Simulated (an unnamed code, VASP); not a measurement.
# AlB2Sb3: VASP beside the unnamed code

```
Al B Sb
1.0
     4.29673    0.00000    0.00000
     0.00000    4.29673    0.00000
     0.00000    0.00000    7.34844
Al B Sb
1 2 3
Direct
  0.50000 0.50000 0.00000
  0.50000 0.50000 0.80407
  0.50000 0.50000 0.19593
  0.50000 0.50000 0.50000
  0.50000 0.00000 0.50000
  0.00000 0.50000 0.50000
```

Alike in both runs: task relaxation of cell and atoms; functional PBE; k mesh 4 × 4 × 4; occupations gaussian, width 0.1 eV; no spin polarisation.

```csv
,VASP,unnamed code
version,VASP 6.6.1,unnamed code
potentials or method,"VASP PAW PBE potentials, release 64 (Al, B, Sb), cutoff 600 eV","scalar-relativistic, plane waves, PAW"
valence electrons in the cell,24,54
```

```tsv
	VASP	unnamed code	unnamed code less VASP
gap on the k mesh at the Fermi level, each at its own relaxed structure (eV)	none	none	-
relaxed volume (Å³/atom)	47.67	47.27	-0.399
relaxed length of the cell vector where the two differ most in proportion (Å)	5.944	5.925	-0.0187
```

A gap of «none» marks a metal or a gap that the smearing closes. VASP's potentials hold 24 valence electrons a cell and the unnamed code's 54, so a difference there can come from the potentials and not from the codes.

The k mesh is coarse, so the values compare programs but aren't converged. Spin-orbit coupling is off throughout. Noted on VASP's run: the volume moved by over 15 %.

How long it took:

|  | VASP | unnamed code |
| --- | --- | --- |
| wall time | not given | 107 s |
| run on | 1 core | 1 thread |
| processor | AMD EPYC 7R13 | Arm Neoverse V2 |
| launch command | `mpirun -np 1 vasp_std > vasp.out` | `dft run input.yaml --threads 1 --pin off --max-ram 2560MiB --backend cpu --events-out ev --progress --plain --runs-dir out` |

Each run was timed once on a shared host, so it is rough. The unnamed code's time covers its whole relaxation, of 15 steps. The unnamed code was a development build. These times show the scale of the cost.
